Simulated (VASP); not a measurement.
# CaO in VASP: notebook

Aim: see how the results for CaO move with the level of theory and the settings. Levels: HSE06, r2SCAN. Tasks: single point.

Program: VASP 6.6.1. These are calculated values, not measurements. Logs are shortened: lines on timing, memory, paths and dates and some standing lists are left out, and cuts for length are marked.

### 1 The cell of the first run

It takes space group I4/mmm (No. 139, tetragonal). Conventional cell: a = 3.391 Å, b = 3.391 Å, c = 4.972 Å, α = 90.00°, β = 90.00°, γ = 90.00°. Ca (site symmetry 4/mmm) has 6 O at 2.40 to 2.49 Å within 3.2 Å. O (site symmetry 4/mmm) has 6 Ca at 2.40 to 2.49 Å within 3.2 Å.

### 2 Single point, HSE06 (uniaxial y strain +3.7%)

Contents of POSCAR:

```
CaO
1.0
    0.0000000000      2.4857771349      2.3975473909
    2.3975473909      0.0000000000      2.3975473909
    2.3975473909      2.4857771349      0.0000000000
Ca O
1 1
Direct
    0.0000000000      0.0000000000      0.0000000000
    0.5000000000      0.5000000000      0.5000000000
```

Contents of INCAR.step1:

```
ALGO = Normal
EDIFF = 1E-5
ENCUT = 520
GGA = PE
ISIF = 2
ISMEAR = 0
LASPH = True
LREAL = False
LWAVE = True
NBANDS = 15
NELM = 100
PREC = Accurate
SIGMA = 0.01
```

Contents of INCAR.step2:

```
ALGO = Normal
EDIFF = 1E-7
ENCUT = 520
GGA = PE
HFSCREEN = 0.2079
ISIF = 2
ISMEAR = 0
ISTART = 1
LASPH = True
LCHARG = True
LELF = True
LHFCALC = True
LREAL = False
LVHAR = True
LWAVE = False
NBANDS = 15
NELM = 100
PREC = Accurate
PRECFOCK = Normal
SIGMA = 0.01
```

Contents of KPOINTS:

```
k-points
0
Gamma
  6 6 6
```

Potentials or basis: VASP PAW PBE potentials, release 64 (Ca_sv, O).

Started as:

```sh
cat potpaw_PBE.64/Ca_sv/POTCAR potpaw_PBE.64/O/POTCAR > POTCAR
cp INCAR.step1 INCAR
mpirun -np 1 vasp_std > vasp.out
cp INCAR.step2 INCAR
mpirun -np 1 vasp_std > vasp.out
```

OUTCAR:

```text
EDIFF = 1E-7
   ENCUT = 520
   GGA = PE
   HFSCREEN = 0.2079
   ISIF = 2
   ISMEAR = 0
   ISTART = 1
   LASPH = True
   LHFCALC = True
   LREAL = False
   NELM = 100
   PREC = Accurate
   PRECFOCK = Normal

 ion  position               nearest neighbor table
   1  0.000  0.000  0.000-   2 2.40   2 2.40   2 2.40   2 2.40   2 2.49   2 2.49
   2  0.500  0.500  0.500-   1 2.40   1 2.40   1 2.40   1 2.40   1 2.49   1 2.49

  LATTYP: Found a body centered tetragonal cell.
 ALAT       =     3.3906440366
 C/A-ratio  =     1.4662566215

  Lattice vectors:

 A1 = (   0.0000000000,  -2.4857771349,   2.3975473909)
 A2 = (   0.0000000000,  -2.4857771349,  -2.3975473909)
 A3 = (   2.3975473909,   2.4857771349,   0.0000000000)

Analysis of symmetry for initial positions (statically):
=====================================================================
 Subroutine PRICEL returns:
 Original cell was already a primitive cell.

 Routine SETGRP: Setting up the symmetry group for a
 body centered tetragonal supercell.

 Subroutine GETGRP returns: Found 16 space group operations
 (whereof 16 operations were pure point group operations)
 out of a pool of 16 trial point group operations.

The static configuration has the point symmetry D_4h.

Analysis of symmetry for dynamics (positions and initial velocities):
=====================================================================
 Subroutine PRICEL returns:
 Original cell was already a primitive cell.

 Routine SETGRP: Setting up the symmetry group for a
 body centered tetragonal supercell.

 Subroutine GETGRP returns: Found 16 space group operations
 (whereof 16 operations were pure point group operations)
 out of a pool of 16 trial point group operations.

The dynamic configuration has the point symmetry D_4h.

 Subroutine INISYM returns: Found 16 space group operations
 (whereof 16 operations are pure point group operations),
 and found     1 'primitive' translations

----------------------------------------------------------------------------------------

                                     Primitive cell

  volume of cell :      28.5777

  direct lattice vectors                    reciprocal lattice vectors
     0.000000000  2.485777135  2.397547391    -0.208546451  0.201144340  0.208546451
     2.397547391  0.000000000  2.397547391     0.208546451 -0.201144340  0.208546451
     2.397547391  2.485777135  0.000000000     0.208546451  0.201144340 -0.208546451

  length of vectors
     3.453595439  3.390644037  3.453595439     0.356990602  0.356990602  0.356990602

  position of ions in fractional coordinates (direct lattice)
     0.000000000  0.000000000  0.000000000
     0.500000000  0.500000000  0.500000000

  ion indices of the primitive-cell ions
   primitive index   ion index
                 1           1
                 2           2

----------------------------------------------------------------------------------------

 KPOINTS: k-points

Automatic generation of k-mesh.
 Grid dimensions read from file:
 generate k-points for:    6    6    6

 Generating k-lattice:

  Cartesian coordinates                     Fractional coordinates (reciprocal lattice)
    -0.034757742  0.033524057  0.034757742     0.166666667  0.000000000 -0.000000000
     0.034757742 -0.033524057  0.034757742     0.000000000  0.166666667  0.000000000
     0.034757742  0.033524057 -0.034757742    -0.000000000  0.000000000  0.166666667

  Length of vectors
     0.059498434  0.059498434  0.059498434

  Shift w.r.t. Gamma in fractional coordinates (k-lattice)
     0.000000000  0.000000000  0.000000000

 Subroutine IBZKPT returns following result:
 ===========================================

 Found     30 irreducible k-points:

 Following reciprocal coordinates:
            Coordinates               Weight
  0.000000  0.000000  0.000000      1.000000
  0.166667  0.000000 -0.000000      8.000000
  0.333333  0.000000 -0.000000      8.000000
  0.500000  0.000000  0.000000      4.000000
  0.166667  0.166667  0.000000      4.000000
  0.333333  0.166667 -0.000000     16.000000
[... 16 lines left out ...]
  0.333333 -0.333333  0.166667     16.000000
  0.500000 -0.333333  0.166667      4.000000
 [... further k-points ...]
   k-points           NKPTS =     30   k-points in BZ     NKDIM =    216   number of bands    NBANDS=     15
   number of dos      NEDOS =    301   number of ions     NIONS =      2
   total plane-waves  NPLWV =  21952
   dimension x,y,z NGX =    28 NGY =   28 NGZ =   28
   dimension x,y,z NGXF=    56 NGYF=   56 NGZF=   56
   ions per type =               1   1
   NGX,Y,Z   is equivalent  to a cutoff of  13.48, 13.73, 13.48 a.u.
   NGXF,Y,Z  is equivalent  to a cutoff of  26.96, 27.46, 26.96 a.u.
 SYSTEM =  unknown system
   PREC   = accura    normal or accurate (medium, high low for compatibility)
   ISTART =      1    job   : 0-new  1-cont  2-samecut
   ICHARG =      0    charge: 1-file 2-atom 10-const
[... 74 lines left out ...]
      3     -18.4767      2.00000
      4     -18.4767      2.00000
      5     -15.8482      2.00000
      6       1.1083      2.00000
      7       1.1517      2.00000
      8       1.1517      2.00000
      9       7.0666      0.00000
     10       9.0772      0.00000
     11       9.3370      0.00000
     12       9.3370      0.00000
     13      10.7050      0.00000
     14      10.9953      0.00000
     15      17.6272      0.00000

 k-point     2 :       0.1667    0.0000   -0.0000
  band No.  band energies     occupation
      1     -39.1510      2.00000
      2     -18.8516      2.00000
      3     -18.5111      2.00000
      4     -18.4836      2.00000
      5     -15.4504      2.00000
      6       0.2670      2.00000
      7       0.7869      2.00000
      8       0.8016      2.00000
      9       8.2093      0.00000
     10       9.1534      0.00000
     11       9.6837      0.00000
     12       9.8035      0.00000
     13      11.3448      0.00000
     14      11.6584      0.00000
     15      18.6542      0.00000

 k-point     3 :       0.3333    0.0000   -0.0000
  band No.  band energies     occupation
      1     -39.1042      2.00000
      2     -19.4087      2.00000
      3     -18.5441      2.00000
      4     -18.4973      2.00000
      5     -14.8279      2.00000
      6      -1.0534      2.00000
      7       0.1904      2.00000
      8       0.2016      2.00000
      9       9.4457      0.00000
     10      10.2130      0.00000
     11      10.8711      0.00000
     12      10.8946      0.00000
     13      12.6975      0.00000
     14      13.0574      0.00000
     15      18.1620      0.00000

 k-point     4 :       0.5000    0.0000    0.0000
  band No.  band energies     occupation
      1     -39.0806      2.00000
      2     -19.6396      2.00000
      3     -18.5604      2.00000
      4     -18.5040      2.00000
      5     -14.5612      2.00000
      6      -1.6087      2.00000
      7      -0.0820      2.00000
      8      -0.0586      2.00000
      9      10.0204      0.00000
     10      10.9523      0.00000
     11      11.5561      0.00000
     12      11.5840      0.00000
     13      13.5353      0.00000
     14      13.9243      0.00000
     15      17.2547      0.00000
[... 307 lines left out ...]
 k-point    22 :      -0.3333    0.5000    0.1667
  band No.  band energies     occupation
      1     -39.0477      2.00000
      2     -18.9767      2.00000
      3     -18.8369      2.00000
      4     -18.8143      2.00000
      5     -15.3439      2.00000
      6      -0.1289      2.00000
      7       0.0827      2.00000
      8       0.3097      2.00000
      9       7.7335      0.00000
     10      10.4949      0.00000
     11      11.5614      0.00000
     12      12.7870      0.00000
     13      13.0114      0.00000
     14      16.0042      0.00000
     15      16.3538      0.00000

 k-point    23 :       0.3333   -0.3333    0.1667
  band No.  band energies     occupation
      1     -39.0607      2.00000
      2     -19.2505      2.00000
      3     -18.7990      2.00000
      4     -18.6681      2.00000
      5     -14.9728      2.00000
      6      -0.7000      2.00000
      7      -0.0529      2.00000
      8       0.0742      2.00000
      9       9.4815      0.00000
     10       9.5763      0.00000
     11      11.6817      0.00000
     12      12.3111      0.00000
     13      13.4357      0.00000
     14      15.7945      0.00000
     15      16.5777      0.00000

 k-point    24 :       0.5000   -0.3333    0.1667
  band No.  band energies     occupation
      1     -39.0509      2.00000
      2     -18.9616      2.00000
      3     -18.9150      2.00000
      4     -18.7963      2.00000
      5     -15.2290      2.00000
      6      -0.1394      2.00000
      7      -0.0288      2.00000
      8       0.1940      2.00000
      9       7.8787      0.00000
     10      10.8364      0.00000
     11      11.3170      0.00000
     12      12.7535      0.00000
     13      13.0397      0.00000
     14      15.9325      0.00000
     15      16.3946      0.00000

 [... further k-points ...]

------------------------ aborting loop because EDIFF is reached ----------------------------------------

  FORCE on cell =-STRESS in cart. coord.  units (eV):
  Direction    XX          YY          ZZ          XY          YZ          ZX
  --------------------------------------------------------------------------------------
  -------------------------------------------------------------------------------------
  Total       -0.2081869     -1.0364084     -0.2081869     -0.0000000     -0.0000000      0.0000000
  in kB      -11.6717884    -58.1051899    -11.6717884     -0.0000000     -0.0000000      0.0000000
  external PRESSURE =     -27.1495889 kB  Pullay stress =       0.0000000 kB

 VOLUME and BASIS-vectors are now :
 -----------------------------------------------------------------------------
  energy-cutoff  :      520.00
  volume of cell :       28.58
      direct lattice vectors                 reciprocal lattice vectors
     0.000000000  2.485777135  2.397547391    -0.208546451  0.201144340  0.208546451
     2.397547391  0.000000000  2.397547391     0.208546451 -0.201144340  0.208546451
     2.397547391  2.485777135  0.000000000     0.208546451  0.201144340 -0.208546451

 POSITION                                       TOTAL-FORCE (eV/Angst)
 -----------------------------------------------------------------------------------
      0.00000      0.00000      0.00000        -0.000000     -0.000000      0.000000
      2.39755      2.48578      2.39755         0.000000      0.000000     -0.000000
 -----------------------------------------------------------------------------------
    total drift:                               -0.000000     -0.000000      0.000000

  FREE ENERGIE OF THE ION-ELECTRON SYSTEM (eV)
  ---------------------------------------------------
  free  energy   TOTEN  =       -14.8613873831 eV

  energy  without entropy=      -14.8613873831  energy(sigma->0) =      -14.86138738
```

Run time: 70 min. Hardware: 1 thread of Intel Xeon 8259CL, shared host; peak memory 0.28 GiB.

What came out:

- Free energy: -14.8614 eV
- Pressure: -2.7 GPa
- Band gap on the k mesh: 5.25 eV (least direct gap 5.70 eV)

Caveat: the cell differs from its parent crystal (uniaxial y strain +3.7%); the PAW data sets were made with another functional, which shifts forces and pressure a little.

### 3 Single point, HSE06 (strain +5.0%)

Contents of POSCAR:

```
CaO
1.0
    0.0000000000      2.5174247605      2.5174247605
    2.5174247605      0.0000000000      2.5174247605
    2.5174247605      2.5174247605      0.0000000000
Ca O
1 1
Direct
    0.0000000000      0.0000000000      0.0000000000
    0.5000000000      0.5000000000      0.5000000000
```

Contents of INCAR.step1:

```
  PREC = Accurate
  ENCUT = 520
  EDIFF = 1E-5
  ISMEAR = 0
  SIGMA = 0.01
  LREAL = False
  LASPH = True
  NELM = 60
  ALGO = Normal
  ISIF = 2
  LWAVE = True
  LCHARG = False
  NBANDS = 15
  GGA = PE
```

Contents of INCAR.step2:

```
  PREC = Accurate
  ENCUT = 520
  EDIFF = 1E-6
  ISMEAR = 0
  SIGMA = 0.01
  LREAL = False
  LASPH = True
  NELM = 60
  ALGO = Normal
  ISIF = 2
  LWAVE = False
  LCHARG = False
  GGA = PE
  LHFCALC = True
  HFSCREEN = 0.2079
  PRECFOCK = Normal
  NBANDS = 15
  ISTART = 1
```

Contents of KPOINTS:

```
regular mesh
0
Gamma
  6 6 6
```

Potentials or basis: VASP PAW PBE potentials, release 64 (Ca_sv, O).

Started as:

```sh
cat potpaw_PBE.64/Ca_sv/POTCAR potpaw_PBE.64/O/POTCAR > POTCAR
cp INCAR.step1 INCAR
mpirun -np 1 vasp_std > vasp.out
cp INCAR.step2 INCAR
mpirun -np 1 vasp_std > vasp.out
```

Run time: 21 min. Hardware: 1 thread of Intel Xeon Platinum 8488C (Sapphire Rapids), shared host; peak memory 0.27 GiB.

Results (log left out):

- Free energy: -14.7116 eV
- Pressure: -11.8 GPa
- Band gap on the k mesh: 5.09 eV

Levels at points of the mesh, in eV from the valence-band top:
```
           k point  band 5  band 6  band 7  band 8  band 9  band 10  band 11  band 12
(0.00, 0.00, 0.00)  -16.78    0.00    0.00    0.00    5.09     7.77     7.77     7.77
(0.50, 0.00, 0.00)  -15.93   -2.48   -1.00   -1.00    8.31     8.96     9.76     9.76
(0.50, 0.50, 0.00)  -16.53   -1.46   -0.44   -0.44    5.25     9.06    10.28    10.92
```

Caveat: the cell differs from its parent crystal (strain +5.0%); the cell stands under tension; the PAW data sets were made with another functional, which shifts forces and pressure a little. A k mesh can miss the band edges.

### 4 Single point, r2SCAN

This run uses another cell than the first one, of 13.78 Å³/atom.

Contents of POSCAR:

```
CaO
1.0
    0.0000000000      2.3975473909      2.3975473909
    2.3975473909      0.0000000000      2.3975473909
    2.3975473909      2.3975473909      0.0000000000
Ca O
1 1
Direct
    0.0000000000      0.0000000000      0.0000000000
    0.5000000000      0.5000000000      0.5000000000
```

Contents of INCAR.step1:

```
SYSTEM = CaO
ALGO = Normal ; EDIFF = 1E-5
ENCUT = 1480 ; GGA = PE
GGA_COMPAT = .False. ; ISMEAR = 0
LASPH = .True. ; LCHARG = .False.
LREAL = .False. ; LWAVE = .True.
NBANDS = 15 ; NELM = 120
PREC = Accurate ; SIGMA = 0.01
```

Contents of INCAR.step2:

```
SYSTEM = CaO
ALGO = Normal ; EDIFF = 1E-6
ENCUT = 1480 ; GGA_COMPAT = .False.
ISIF = 2 ; ISMEAR = 0
ISTART = 1 ; LASPH = .True.
LCHARG = .False. ; LMIXTAU = .True.
LREAL = .False. ; LWAVE = .False.
METAGGA = R2SCAN ; NBANDS = 15
NELM = 120 ; PREC = Accurate
SIGMA = 0.01
```

Contents of KPOINTS:

```
k-points
0
Gamma
  10 10 10
  0 0 0
```

Potentials or basis: VASP PAW PBE potentials, release 64 (Ca_sv, O_h).

Started as:

```sh
cat potpaw_PBE.64/Ca_sv/POTCAR potpaw_PBE.64/O_h/POTCAR > POTCAR
cp INCAR.step1 INCAR
mpirun -np 1 vasp_std > vasp.out
cp INCAR.step2 INCAR
mpirun -np 1 vasp_std > vasp.out
```

Run time: 7.4 min. Hardware: 1 thread of Intel Xeon Platinum 8375C at 2.90GHz (Ice Lake), shared host; peak memory 0.44 GiB.

The run converged. Its results:

| Quantity | Value |
| --- | --- |
| Free energy | -19.4669 eV |
| Pressure | 1.0 GPa |
| Band gap on the k mesh | 4.19 eV (least direct gap 4.56 eV) |

Levels at points of the mesh, in eV from the valence-band top:
```csv
k point,band 5,band 6,band 7,band 8,band 9,band 10,band 11,band 12
"(0.00, 0.00, 0.00)",-16.49,0.00,0.00,0.00,5.49,6.88,6.88,6.88
"(0.50, 0.00, 0.00)",-15.18,-2.62,-1.21,-1.21,7.73,9.09,9.09,9.28
"(0.50, 0.50, 0.00)",-16.27,-1.29,-0.37,-0.37,4.19,8.82,9.68,10.29
```

Caveat: the PAW data sets were made with another functional, which shifts forces and pressure a little. A k mesh can miss the band edges.

### 5 Single point, r2SCAN (strain +0.7%)

Contents of POSCAR:

```
CaO
1.0
    0.0000000000      2.4145699774      2.4145699774
    2.4145699774      0.0000000000      2.4145699774
    2.4145699774      2.4145699774      0.0000000000
Ca O
1 1
Direct
    0.0000000000      0.0000000000      0.0000000000
    0.5000000000      0.5000000000      0.5000000000
```

Contents of INCAR.step1:

```
SYSTEM = CaO
ALGO = Normal ; EDIFF = 1E-5
ENCUT = 1480 ; GGA = PE
GGA_COMPAT = .FALSE. ; ISMEAR = 0
LASPH = .TRUE. ; LCHARG = .FALSE.
LREAL = .FALSE. ; LWAVE = .TRUE.
NBANDS = 15 ; NELM = 120
PREC = Accurate ; SIGMA = 0.01
```

Contents of INCAR.step2:

```
SYSTEM = CaO
ALGO = Normal ; EDIFF = 1E-6
ENCUT = 1480 ; GGA_COMPAT = .FALSE.
ISIF = 2 ; ISMEAR = 0
ISTART = 1 ; LASPH = .TRUE.
LCHARG = .FALSE. ; LMIXTAU = .TRUE.
LREAL = .FALSE. ; LWAVE = .FALSE.
METAGGA = R2SCAN ; NBANDS = 15
NELM = 120 ; PREC = Accurate
SIGMA = 0.01
```

Contents of KPOINTS:

```
k-points
0
G
  10 10 10
  0 0 0
```

Started as:

```sh
cat potpaw_PBE.64/Ca_sv/POTCAR potpaw_PBE.64/O_h/POTCAR > POTCAR
cp INCAR.step1 INCAR
mpirun -np 1 vasp_std > vasp.out
cp INCAR.step2 INCAR
mpirun -np 1 vasp_std > vasp.out
```

Wall time 4.9 min (1 thread of AMD EPYC 9R45 (Zen 5), shared host); peak memory 0.41 GiB.

The run converged. Its results:

```
Free energy            : -19.4666 eV
Pressure               : -1.5 GPa
Band gap on the k mesh : 4.20 eV (least direct gap 4.57 eV)
```

Levels at points of the mesh, in eV from the valence-band top:
| k point | band 6 | band 7 | band 8 | band 9 | band 10 | band 11 |
| --- | --- | --- | --- | --- | --- | --- |
| (0.00, 0.00, 0.00) | 0.00 | 0.00 | 0.00 | 5.31 | 6.82 | 6.82 |
| (0.50, 0.00, 0.00) | -2.57 | -1.17 | -1.17 | 7.63 | 8.97 | 8.97 |
| (0.50, 0.50, 0.00) | -1.30 | -0.38 | -0.38 | 4.20 | 8.66 | 9.55 |

Caveat: the cell differs from its parent crystal (strain +0.7%); the PAW data sets were made with another functional, which shifts forces and pressure a little.

### 6 Overview

| level | potentials or basis | cell | k mesh | cutoff (eV) | grid for exact exchange (PRECFOCK) | share of exact exchange | screening parameter | gap on the mesh (eV) | pressure (GPa) |
| --- | --- | --- | --- | --- | --- | --- | --- | --- | --- |
| HSE06 | VASP PAW PBE potentials, release 64 (Ca_sv, O) | a = 3.454, b = 3.391 Å, angles 60.6, 58.8, 60.6°, 2 atoms | 6 × 6 × 6 | 520 | Normal | 0.25 | 0.2079 1/Å | 5.25 | -2.7 |
| HSE06 | VASP PAW PBE potentials, release 64 (Ca_sv, O) | a = 3.560 Å, angles 60.0°, 2 atoms | 6 × 6 × 6 | 520 | Normal | 0.25 | 0.2079 1/Å | 5.09 | -11.8 |
| r2SCAN | VASP PAW PBE potentials, release 64 (Ca_sv, O_h) | a = 3.391 Å, angles 60.0°, 2 atoms | 10 × 10 × 10 | 1480 | - | - | - | 4.19 | 1.0 |
| r2SCAN | VASP PAW PBE potentials, release 64 (Ca_sv, O_h) | a = 3.415 Å, angles 60.0°, 2 atoms | 10 × 10 × 10 | 1480 | - | - | - | 4.20 | -1.5 |

Alike in all rows: task single point; no spin polarisation; smearing gaussian 0.01 eV.

Caveats: the PAW data sets were made with another functional, which shifts forces and pressure a little; the cell stands under tension (at least some runs).

Total energies depend on the potentials used, so only differences within one code and one set of settings carry meaning.
